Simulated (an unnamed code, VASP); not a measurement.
**One calculation of W12C, two programs**

File INCAR:

```
  PREC = Accurate
  ENCUT = 520
  EDIFF = 1E-7
  ISMEAR = 0
  SIGMA = 0.1
  LREAL = False
  LASPH = True
  NELM = 80
  ALGO = Normal
  ISIF = 2
  LWAVE = False
  LCHARG = False
  LDIPOL = True
  IDIPOL = 3
  DIPOL = 0.5 0.5 0.325
  GGA = PE
  NBANDS = 98
  ISYM = 0
```

Contents of KPOINTS:

```
Automatic mesh
0
Gamma
  5 5 1
```

File POSCAR:

```
W12C
1.0
    5.5143287196      0.0000000000      0.0000000000
   -1.8381095732      5.1989589751      0.0000000000
    0.0000000000      0.0000000000     19.8562160745
W C
12 1
Direct
    0.2500000000      0.2500000000      0.2014482510
    0.2500000000      0.7500000000      0.2014482510
    0.7500000000      0.2500000000      0.2014482510
    0.7500000000      0.7500000000      0.2014482510
    0.0000000000      0.0000000000      0.3111437104
    0.0000000000      0.5000000000      0.3111437104
    0.5000000000      0.0000000000      0.3111437104
    0.5000000000      0.5000000000      0.3111437104
    0.2500000000      0.2500000000      0.4208362783
    0.2500000000      0.7500000000      0.4208362783
    0.7500000000      0.2500000000      0.4208362783
    0.7500000000      0.7500000000      0.4208362783
    0.4166666667      0.4166666667      0.4956250708
```

Input for the unnamed code:

```yaml
crystal:
  lattice:
    - [5.5143287196, 0.0, 0.0]
    - [-1.8381095732, 5.1989589751, 0.0]
    - [0.0, 0.0, 19.8562160745]
  atoms:
    - { symbol: W, position: [0.25, 0.25, 0.201448251] }
    - { symbol: W, position: [0.25, 0.75, 0.201448251] }
    - { symbol: W, position: [0.75, 0.25, 0.201448251] }
    - { symbol: W, position: [0.75, 0.75, 0.201448251] }
    - { symbol: W, position: [0.0, 0.0, 0.3111437104] }
    - { symbol: W, position: [0.0, 0.5, 0.3111437104] }
    - { symbol: W, position: [0.5, 0.0, 0.3111437104] }
    - { symbol: W, position: [0.5, 0.5, 0.3111437104] }
    - { symbol: W, position: [0.25, 0.25, 0.4208362783] }
    - { symbol: W, position: [0.25, 0.75, 0.4208362783] }
    - { symbol: W, position: [0.75, 0.25, 0.4208362783] }
    - { symbol: W, position: [0.75, 0.75, 0.4208362783] }
    - { symbol: C, position: [0.4166666667, 0.4166666667, 0.4956250708] }
  symmetry: { detect: false }
kpoints:
  mp_grid: { grid: [5, 5, 1] }
hamiltonian:
  xc: pbe
  pseudopotentials: { kind: paw, paw: { folder: soft_1 } }
scf:
  occupations: { method: gaussian, width: 0.1 }
output:
  forces: true
  eigenvalues: true
efield:
  axis: 3
  dipole_correction: true
  ramp_width: 0.04
```

Alike in both runs: task single point; functional PBE; k mesh 5 × 5 × 1; occupations gaussian, width 0.1 eV; no spin polarisation.

|  | VASP | unnamed code |
| --- | --- | --- |
| version | VASP 6.6.1 | unnamed code |
| potentials or method | VASP PAW PBE potentials, release 64 (W_sv, C) | scalar-relativistic, plane waves, PAW |
| plane-wave cutoff (eV) | 520 | 420 |
| valence electrons in the cell | 172 | 172 |

```csv
,VASP,unnamed code,unnamed code less VASP
gap on the k mesh at the Fermi level (eV),none,none,-
rms of the force components (eV/Å),0.751,0.736,-0.0150
```

Atom by atom the forces differ by 0.025 eV/Å (rms over components). A gap of «none» marks a metal or a gap that the smearing closes.

Neither program's run includes spin-orbit coupling.

Run times:

|  | unnamed code | VASP |
| --- | --- | --- |
| wall time | 42 s | not given |
| run on | 4 threads | 1 core |
| processor | Arm Neoverse N1 | Intel Xeon Platinum 8488C (Sapphire Rapids) |
| launch command | `dft run input.yaml --threads 4 --pin off --max-ram 12288MiB --backend cpu --events-out ev --progress --plain --runs-dir out` | `mpirun -np 1 vasp_std > vasp.out` |

Each time is that of a single run on a shared host, so it is rough. A run may also have computed things that aren't shown. The unnamed code was a development build.
